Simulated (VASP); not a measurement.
# Si7Ge (R3m) in VASP: a series of runs

Si7Ge is run at these levels: r2SCAN; tasks: single point.

All numbers are computed with VASP 6.6.1; they aren't measurements. Logs are shortened: lines on timing, memory, paths and dates and some standing lists are left out, and cuts for length are marked.

## (1) The cell of the first run

It takes space group R3m (No. 160, trigonal). Conventional cell: a = 7.729 Å, b = 7.729 Å, c = 9.466 Å, α = 90.00°, β = 90.00°, γ = 120.00°. Si (site symmetry 3m) has 3 Si at 2.36 Å and 1 Ge at 2.84 Å within 3.1 Å. Si (site symmetry m) has 4 Si at 2.36 Å within 3.1 Å. Within 3.0 Å of Si (site symmetry m) lie 1 Ge at 2.28 Å and 3 Si at 2.36 Å. Within 3.0 Å of Ge (site symmetry 3m) lie 4 Si at 2.28 to 2.84 Å.

## (2) Single point, r2SCAN (atom 8 (Ge) moved -0.450 Å towards its neighbour atom 1 (Si) at 2.391 Å)

Input file POSCAR:

```
Si7Ge
1.0
    5.4653950700      0.0000000000      0.0000000000
    0.0000000000      5.4653950700      0.0000000000
    0.0000000000      0.0000000000      5.4653950700
Si Ge
7 1
Direct
    0.2526152100      0.2526152100      0.2526152100
    0.0000000000      0.5000000000      0.5000000000
    0.5000000000      0.5000000000      0.0000000000
    0.5000000000      0.0000000000      0.5000000000
    0.7473847900      0.2526152100      0.7473847900
    0.7473847900      0.7473847900      0.2526152100
    0.2526152100      0.7473847900      0.7473847900
   -0.0475368419     -0.0475368419     -0.0475368419
```

Input file INCAR.step1:

```
SYSTEM = Si7Ge
  ALGO = Normal
  EDIFF = 1E-4
  ENCUT = 520
  GGA = PE
  ISMEAR = 0
  LASPH = .True.
  LCHARG = .False.
  LREAL = .False.
  LWAVE = .True.
  NBANDS = 31
  NELM = 60
  PREC = Accurate
  SIGMA = 0.05
```

Input file INCAR.step2:

```
SYSTEM = Si7Ge
  ALGO = Normal
  EDIFF = 1E-6
  ENCUT = 520
  ISIF = 2
  ISMEAR = 0
  ISTART = 1
  LASPH = .True.
  LCHARG = .False.
  LMIXTAU = .True.
  LREAL = .False.
  LWAVE = .False.
  METAGGA = R2SCAN
  NBANDS = 31
  NELM = 60
  PREC = Accurate
  SIGMA = 0.05
```

Input file KPOINTS:

```
k-points
0
Gamma
  6 6 6
  0 0 0
```

Potentials or basis: VASP PAW PBE potentials, release 64 (Si, Ge_d).

Launch:

```
> cat potpaw_PBE.64/Si/POTCAR potpaw_PBE.64/Ge_d/POTCAR > POTCAR
> cp INCAR.step1 INCAR
> mpirun -np 1 vasp_std > vasp.out
> cp INCAR.step2 INCAR
> mpirun -np 1 vasp_std > vasp.out
```

OUTCAR:

```text
SYSTEM = Si7Ge
   EDIFF = 1E-6
   ENCUT = 520
   ISIF = 2
   ISMEAR = 0
   ISTART = 1
   LASPH = .True.
   LREAL = .False.
   METAGGA = R2SCAN
   NELM = 60
   PREC = Accurate

 ion  position               nearest neighbor table
   1  0.253  0.253  0.253-   2 2.36   3 2.36   4 2.36   8 2.84
   2  0.000  0.500  0.500-   1 2.36   5 2.36   6 2.36   7 2.36
   3  0.500  0.500  0.000-   1 2.36   5 2.36   6 2.36   7 2.36
   4  0.500  0.000  0.500-   1 2.36   5 2.36   6 2.36   7 2.36
   5  0.747  0.253  0.747-   8 2.28   3 2.36   4 2.36   2 2.36
   6  0.747  0.747  0.253-   8 2.28   3 2.36   4 2.36   2 2.36
   7  0.253  0.747  0.747-   8 2.28   3 2.36   4 2.36   2 2.36
   8  0.952  0.952  0.952-   5 2.28   6 2.28   7 2.28   1 2.84

  LATTYP: Found a simple cubic cell.
 ALAT       =     5.4653950700

  Lattice vectors:

 A1 = (   5.4653950700,   0.0000000000,   0.0000000000)
 A2 = (   0.0000000000,   5.4653950700,   0.0000000000)
 A3 = (   0.0000000000,   0.0000000000,   5.4653950700)

Analysis of symmetry for initial positions (statically):
=====================================================================
 Subroutine PRICEL returns:
 Original cell was already a primitive cell.

 Routine SETGRP: Setting up the symmetry group for a
 simple cubic supercell.

 Subroutine GETGRP returns: Found  6 space group operations
 (whereof  6 operations were pure point group operations)
 out of a pool of 48 trial point group operations.

The static configuration has the point symmetry C_3v.

Analysis of symmetry for dynamics (positions and initial velocities):
=====================================================================
 Subroutine PRICEL returns:
 Original cell was already a primitive cell.

 Routine SETGRP: Setting up the symmetry group for a
 simple cubic supercell.

 Subroutine GETGRP returns: Found  6 space group operations
 (whereof  6 operations were pure point group operations)
 out of a pool of 48 trial point group operations.

The dynamic configuration has the point symmetry C_3v.

 Subroutine INISYM returns: Found  6 space group operations
 (whereof  6 operations are pure point group operations),
 and found     1 'primitive' translations

----------------------------------------------------------------------------------------

                                     Primitive cell

  volume of cell :     163.2543

  direct lattice vectors                    reciprocal lattice vectors
     5.465395070  0.000000000  0.000000000     0.182969390  0.000000000  0.000000000
     0.000000000  5.465395070  0.000000000     0.000000000  0.182969390  0.000000000
     0.000000000  0.000000000  5.465395070     0.000000000  0.000000000  0.182969390

  length of vectors
     5.465395070  5.465395070  5.465395070     0.182969390  0.182969390  0.182969390

  position of ions in fractional coordinates (direct lattice)
     0.252615210  0.252615210  0.252615210
     0.000000000  0.500000000  0.500000000
     0.500000000  0.500000000  0.000000000
     0.500000000  0.000000000  0.500000000
     0.747384790  0.252615210  0.747384790
     0.747384790  0.747384790  0.252615210
     0.252615210  0.747384790  0.747384790
     0.952463158  0.952463158  0.952463158

  ion indices of the primitive-cell ions
   primitive index   ion index
                 1           1
                 2           2
                 3           3
                 4           4
                 5           5
                 6           6
                 7           7
                 8           8

----------------------------------------------------------------------------------------

 KPOINTS: k-points

Automatic generation of k-mesh.
 Grid dimensions read from file:
 generate k-points for:    6    6    6

 Generating k-lattice:

  Cartesian coordinates                     Fractional coordinates (reciprocal lattice)
     0.030494898  0.000000000  0.000000000     0.166666667  0.000000000  0.000000000
     0.000000000  0.030494898  0.000000000     0.000000000  0.166666667  0.000000000
     0.000000000  0.000000000  0.030494898     0.000000000  0.000000000  0.166666667

  Length of vectors
     0.030494898  0.030494898  0.030494898

  Shift w.r.t. Gamma in fractional coordinates (k-lattice)
     0.000000000  0.000000000  0.000000000

 Subroutine IBZKPT returns following result:
 ===========================================

 Found     32 irreducible k-points:

 Following reciprocal coordinates:
            Coordinates               Weight
  0.000000  0.000000  0.000000      1.000000
  0.166667  0.000000  0.000000      6.000000
  0.333333  0.000000  0.000000      6.000000
  0.500000  0.000000  0.000000      3.000000
  0.166667  0.166667  0.000000      6.000000
 -0.166667  0.166667  0.000000      6.000000
[... 16 lines left out ...]
 -0.166667  0.333333  0.333333      6.000000
  0.500000  0.333333  0.166667     12.000000
 [... further k-points ...]
   k-points           NKPTS =     32   k-points in BZ     NKDIM =     32   number of bands    NBANDS=     31
   number of dos      NEDOS =    301   number of ions     NIONS =      8
   total plane-waves  NPLWV =  74088
   dimension x,y,z NGX =    42 NGY =   42 NGZ =   42
   dimension x,y,z NGXF=    84 NGYF=   84 NGZF=   84
   ions per type =               7   1
   NGX,Y,Z   is equivalent  to a cutoff of  12.78, 12.78, 12.78 a.u.
   NGXF,Y,Z  is equivalent  to a cutoff of  25.55, 25.55, 25.55 a.u.
 SYSTEM =  Si7Ge
   PREC   = accura    normal or accurate (medium, high low for compatibility)
   ISTART =      1    job   : 0-new  1-cont  2-samecut
   ICHARG =      0    charge: 1-file 2-atom 10-const
   ISPIN  =      1    spin polarized calculation?
   LNONCOLLINEAR =      F non collinear calculations
   LSORBIT =      F    spin-orbit coupling
   LASPH  =      T    aspherical Exc in radial PAW
   ENCUT  =  520.0 eV  38.22 Ry    6.18 a.u.  10.16 10.16 10.16*2*pi/ulx,y,z
   NELM   =     60;   NELMIN=  2; NELMDL=  0     # of ELM steps
   EDIFF  = 0.1E-05   stopping-criterion for ELM
   LREAL  =      F    real-space projection
   EDIFFG = 0.1E-04   stopping-criterion for IOM
   NSW    =      0    number of steps for IOM
   IBRION =     -1    ionic relax: 0-MD 1-quasi-New 2-CG
   NFREE  =      0    steps in history (QN), initial steepest desc. (CG)
   ISIF   =      2    stress and relaxation
   ISYM   =      2    0-nonsym 1-usesym 2-fastsym
   POTIM  = 0.5000    time-step for ionic-motion
   TEBEG  =    0.0;   TEEND  =   0.0 temperature during run
   PSTRESS=    0.0 pullay stress
   NELECT =      42.0000    total number of electrons
   NUPDOWN=      -1.0000    fix difference up-down
   EMIN   =  10.00;   EMAX   =-10.00  energy-range for DOS
   EFERMI =   0.00;   METHOD = LEGACY
   ISMEAR =     0;   SIGMA  =   0.05  broadening in eV -4-tet -1-fermi 0-gaus
   EFERMI_NEDOS =   21; number of points for ismear=-14 and -15
   IALGO  =     38    algorithm
   IMIX   =      4    mixing-type and parameters
     AMIX     =   0.40;   BMIX     =  1.00
     AMIX_MAG =   1.60;   BMIX_MAG =  1.00
  volume/ion in A,a.u.               =      20.41       137.71
  Fermi-wavevector in a.u.,A,eV,Ry     =   1.041205  1.967593 14.750191  1.084108
  Thomas-Fermi vector in A             =   2.175816
   LORBIT       =      0    0 simple, 1 ext, 2 COOP (PROOUT), +10 PAW based schemes
   METAGGA = R2SCAN    functional components
   LHFCALC =     F    Hartree Fock is set to
   AEXX    =    0.0000 exact exchange contribution
   IVDW    =     0    specifies the selected vdW correction
   LEPSILON=     F    determine dielectric tensor
   LRPA    =     F    only Hartree local field effects (RPA)
 non-spin polarized calculation
 Gauss-broadening in eV      SIGMA  =   0.05
  energy-cutoff  :      520.00
  volume of cell :      163.25
 maximum number of plane-waves:      4436
 NGX is ok and might be reduce to    42

 number of electron      42.0000023 magnetization

 Free energy of the ion-electron system (eV)
  ---------------------------------------------------
  ext. energy  EPLUGINS =         0.00000000
  ---------------------------------------------------
  free energy    TOTEN  =       -74.38878597 eV

  energy without entropy =      -74.38878512  energy(sigma->0) =      -74.38878554

 E-fermi :   6.0035     XC(G=0):  -9.9847

 val. band max:        5.8666716479   @ k =  -0.1667   0.1667   0.0000
 cond. band min:       6.1264108720   @ k =   0.0000   0.0000   0.0000
 fundamental gap:      0.2597392241
 Fermi energy:         6.0035323340

 k-point     1 :       0.0000    0.0000    0.0000
  band No.  band energies     occupation
      1     -19.3808      2.00000
      2     -19.3633      2.00000
      3     -19.3633      2.00000
      4     -19.3395      2.00000
      5     -19.3395      2.00000
      6      -7.1442      2.00000
[... 23 lines left out ...]
     30       8.6494      0.00000
     31       9.0428      0.00000

 k-point     2 :       0.1667    0.0000    0.0000
  band No.  band energies     occupation
      1     -19.3808      2.00000
      2     -19.3633      2.00000
      3     -19.3633      2.00000
      4     -19.3395      2.00000
      5     -19.3395      2.00000
      6      -7.0224      2.00000
[... 23 lines left out ...]
     30       9.1994      0.00000
     31       9.7340      0.00000

 k-point     3 :       0.3333    0.0000    0.0000
  band No.  band energies     occupation
      1     -19.3808      2.00000
      2     -19.3634      2.00000
      3     -19.3634      2.00000
      4     -19.3395      2.00000
      5     -19.3394      2.00000
      6      -6.6673      2.00000
[... 703 lines left out ...]
     30      10.7616      0.00000
     31      10.8667      0.00000

 k-point    24 :       0.5000    0.3333    0.1667
  band No.  band energies     occupation
      1     -19.3808      2.00000
      2     -19.3634      2.00000
      3     -19.3634      2.00000
      4     -19.3394      2.00000
      5     -19.3393      2.00000
      6      -5.7783      2.00000
[... 23 lines left out ...]
     30      10.3426      0.00000
     31      10.8718      0.00000

 [... further k-points ...]

------------------------ aborting loop because EDIFF is reached ----------------------------------------

  FORCE on cell =-STRESS in cart. coord.  units (eV):
  Direction    XX          YY          ZZ          XY          YZ          ZX
  --------------------------------------------------------------------------------------
  -------------------------------------------------------------------------------------
  Total        1.0085326      1.0085326      1.0085326     -1.4830747     -1.4830747     -1.4830747
  in kB        9.8977356      9.8977356      9.8977356    -14.5548895    -14.5548895    -14.5548895
  external PRESSURE =       9.8977356 kB  Pullay stress =       0.0000000 kB

 VOLUME and BASIS-vectors are now :
 -----------------------------------------------------------------------------
  energy-cutoff  :      520.00
  volume of cell :      163.25
      direct lattice vectors                 reciprocal lattice vectors
     5.465395070  0.000000000  0.000000000     0.182969390  0.000000000  0.000000000
     0.000000000  5.465395070  0.000000000     0.000000000  0.182969390  0.000000000
     0.000000000  0.000000000  5.465395070     0.000000000  0.000000000  0.182969390

 POSITION                                       TOTAL-FORCE (eV/Angst)
 -----------------------------------------------------------------------------------
      1.38064      1.38064      1.38064        -0.875479     -0.875479     -0.875479
      0.00000      2.73270      2.73270         0.408389     -0.263338     -0.263338
      2.73270      2.73270      0.00000        -0.263338     -0.263338      0.408389
      2.73270      0.00000      2.73270        -0.263338      0.408389     -0.263338
      4.08475      1.38064      4.08475        -0.627649      0.530775     -0.627649
      4.08475      4.08475      1.38064        -0.627649     -0.627649      0.530775
      1.38064      4.08475      4.08475         0.530775     -0.627649     -0.627649
      5.20559      5.20559      5.20559         1.718289      1.718289      1.718289
 -----------------------------------------------------------------------------------
    total drift:                               -0.001211     -0.001211     -0.001210

  FREE ENERGIE OF THE ION-ELECTRON SYSTEM (eV)
  ---------------------------------------------------
  free  energy   TOTEN  =       -74.3887859660 eV

  energy  without entropy=      -74.3887851159  energy(sigma->0) =      -74.38878554
```

Wall time 14 min (1 thread of Oxide Virtual Turin-like, shared host); peak memory 0.32 GiB.

Results:

| Property | Result |
| --- | --- |
| Free energy | -74.3888 eV |
| Pressure | 1.0 GPa |
| Largest force | 2.976 eV/Å |
| Band gap on the k mesh | 0.26 eV (least direct gap 0.55 eV) |

Forces in eV/Å, atoms in the order of the input:
```
Si  -0.875 -0.875 -0.875
Si   0.408 -0.263 -0.263
Si  -0.263 -0.263  0.408
Si  -0.263  0.408 -0.263
Si  -0.628  0.531 -0.628
Si  -0.628 -0.628  0.531
Si   0.531 -0.628 -0.628
Ge   1.718  1.718  1.718
```

Caveat: the cell differs from its parent crystal (atom 8 (Ge) moved -0.450 Å towards its neighbour atom 1 (Si) at 2.391 Å); the PAW data sets were made with another functional, which shifts forces and pressure a little. A k mesh can miss the band edges.

## (3) Single point, r2SCAN (atom 8 (Ge) moved +0.300 Å towards its neighbour atom 1 (Si) at 2.391 Å)

Edit POSCAR of step 2 so:

```diff
@@ -15,2 +15,2 @@
     0.2526152100      0.7473847900      0.7473847900
-   -0.0475368419     -0.0475368419     -0.0475368419
+    0.0316912279      0.0316912279      0.0316912279
```

INCAR.step1 is that of step 2.

INCAR.step2 is that of step 2.

KPOINTS is that of step 2.

Potentials or basis: VASP PAW PBE potentials, release 64 (Si, Ge_d).

Launch:

```
> cat potpaw_PBE.64/Si/POTCAR potpaw_PBE.64/Ge_d/POTCAR > POTCAR
> cp INCAR.step1 INCAR
> mpirun -np 1 vasp_std > vasp.out
> cp INCAR.step2 INCAR
> mpirun -np 1 vasp_std > vasp.out
```

It took 15 min on 1 thread of Oxide Virtual Turin-like, shared host; peak memory 0.32 GiB.

The run converged. Its results:

```yaml
Free_energy: -74.4747 eV
Pressure: 1.2 GPa
Largest_force: 6.029 eV/Å
Band_gap_on_the_k_mesh: 0.45 eV
```

Forces on the atoms (eV/Å):
```
Si   2.498  2.498  2.498
Si  -0.272  0.162  0.162
Si   0.162  0.162 -0.272
Si   0.162 -0.272  0.162
Si   0.550 -0.167  0.550
Si   0.550  0.550 -0.167
Si  -0.167  0.550  0.550
Ge  -3.481 -3.481 -3.481
```

Stress tensor (GPa, compression positive):
```
1.18 2.62 2.62
2.62 1.18 2.62
2.62 2.62 1.18
```

Levels at points of the mesh, in eV from the valence-band top:
```
           k point  band 17  band 18  band 19  band 20  band 21  band 22  band 23  band 24  band 25  band 26
(0.00, 0.00, 0.00)    -3.02    -3.02    -0.50     0.00     0.00     0.45     0.68     0.68     0.97     0.97
(0.50, 0.00, 0.00)    -3.73    -2.31    -2.23    -2.06    -1.79     1.01     1.25     3.13     3.35     4.24
(0.50, 0.50, 0.00)    -3.88    -1.73    -1.65    -1.64    -1.12     2.22     2.42     2.47     2.89     4.56
(0.50, 0.50, 0.50)    -1.51    -1.51    -1.45    -0.88    -0.88     1.18     1.61     1.61     1.71     3.03
```

Caveat: the cell differs from its parent crystal (atom 8 (Ge) moved +0.300 Å towards its neighbour atom 1 (Si) at 2.391 Å); the PAW data sets were made with another functional, which shifts forces and pressure a little.

## (4) Single point, r2SCAN (atom 8 (Ge) moved +0.450 Å towards its neighbour atom 1 (Si) at 2.391 Å)

Edit POSCAR of step 3 so:

```diff
@@ -15,2 +15,2 @@
     0.2526152100      0.7473847900      0.7473847900
-    0.0316912279      0.0316912279      0.0316912279
+    0.0475368419      0.0475368419      0.0475368419
```

Input file INCAR.step1:

```
ALGO = Normal
EDIFF = 1E-4
ENCUT = 520
GGA = PE
ISMEAR = 0
LASPH = T
LCHARG = F
LREAL = F
LWAVE = T
NBANDS = 31
NELM = 100
PREC = Accurate
SIGMA = 0.05
```

Input file INCAR.step2:

```
ALGO = Normal
EDIFF = 1E-7
ENCUT = 520
ISIF = 2
ISMEAR = 0
ISTART = 1
LASPH = T
LCHARG = F
LMIXTAU = T
LREAL = F
LWAVE = F
METAGGA = R2SCAN
NBANDS = 31
NELM = 100
PREC = Accurate
SIGMA = 0.05
```

Input file KPOINTS:

```
k-points
0
Gamma
  6 6 6
```

Launch:

```
> cat potpaw_PBE.64/Si/POTCAR potpaw_PBE.64/Ge_d/POTCAR > POTCAR
> cp INCAR.step1 INCAR
> mpirun -np 1 vasp_std > vasp.out
> cp INCAR.step2 INCAR
> mpirun -np 1 vasp_std > vasp.out
```

Run time: 17 min. Hardware: 1 thread of Oxide Virtual Turin-like, shared host; peak memory 0.33 GiB.

The run converged. Its results:

| Property | Result |
| --- | --- |
| Free energy | -73.1945 eV |
| Pressure | 3.2 GPa |
| Largest force | 11.428 eV/Å |
| Band gap on the k mesh | 0.43 eV (least direct gap 0.48 eV) |

Forces on the atoms (eV/Å):
```
Si   5.154  5.154  5.154
Si  -0.377  0.246  0.246
Si   0.246  0.246 -0.377
Si   0.246 -0.377  0.246
Si   0.758 -0.185  0.758
Si   0.758  0.758 -0.185
Si  -0.185  0.758  0.758
Ge  -6.598 -6.598 -6.598
```

Stress tensor (GPa, compression positive):
```
3.23 5.14 5.14
5.14 3.23 5.14
5.14 5.14 3.23
```

Levels at points of the mesh, in eV from the valence-band top:
```tsv
k point	band 18	band 19	band 20	band 21	band 22	band 23	band 24	band 25
(0.00, 0.00, 0.00)	-2.97	-0.64	-0.05	-0.05	0.43	0.64	0.64	0.99
(0.50, 0.00, 0.00)	-2.40	-2.23	-1.99	-1.67	0.86	1.23	3.00	3.33
(0.50, 0.50, 0.00)	-1.82	-1.69	-1.63	-0.95	1.91	2.36	2.45	2.96
(0.50, 0.50, 0.50)	-1.54	-1.47	-0.68	-0.68	1.11	1.52	1.52	1.70
```

Caveat: the cell differs from its parent crystal (atom 8 (Ge) moved +0.450 Å towards its neighbour atom 1 (Si) at 2.391 Å); the cell stands under pressure; the PAW data sets were made with another functional, which shifts forces and pressure a little.

## (5) The runs side by side

```csv
cell,gap on the mesh (eV),pressure (GPa),largest force (eV/Å)
"as given, atomic positions A",0.26,1.0,2.98
"as given, atomic positions B",0.45,1.2,6.03
"as given, atomic positions C",0.43,3.2,11.43
```

Alike in all rows: task single point; level r2SCAN; potentials or basis VASP PAW PBE potentials, release 64 (Si, Ge_d); no spin polarisation; k mesh 6 × 6 × 6; cutoff (eV) 520; smearing gaussian 0.05 eV.

Caveats: the PAW data sets were made with another functional, which shifts forces and pressure a little; the cell stands under pressure (at least some runs).

Absolute energies hang on the potentials; compare differences alone.
